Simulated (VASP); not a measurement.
# GaN: single point with LDA

The system is GaN, a slab with vacuum.

```
Ga N
1.0
     3.13690    0.00000    0.00000
    -1.56845    2.71664    0.00000
     0.00000    0.00000   21.12000
Ga N
1 1
Direct
  0.33333 0.66667 0.64424
  0.00000 0.00000 0.64529
```

* Program: VASP 6.6.1
* Task: single point
* Functional: LDA
* Potentials or basis: VASP PAW LDA potentials, release 64 (Ga_d, N)
* Cutoff: 520 eV
* k mesh: 12 × 12 × 1
* Occupations: gaussian, width 0.04 eV
* Spin: no spin polarisation

The largest force is 0.088 eV/Å. The band gap on the k mesh is 2.55 eV (least direct gap 2.72 eV).

Forces on the atoms (eV/Å):
```
Ga   0.000  0.000  0.088
N    0.000  0.000 -0.088
```

Levels at points of the mesh, in eV from the valence-band top:
```tsv
k point	band 7	band 8	band 9	band 10	band 11	band 12
(0.00, 0.00, 0.00)	-2.85	-0.17	-0.17	2.55	5.03	5.49
(0.50, 0.00, 0.00)	-6.33	-2.15	-0.38	4.77	5.63	8.50
```

Wall time 96 s on 1 thread of Intel(R) Xeon(R) Processor (Emerald Rapids), with other jobs on the host, peak memory 0.25 GiB.
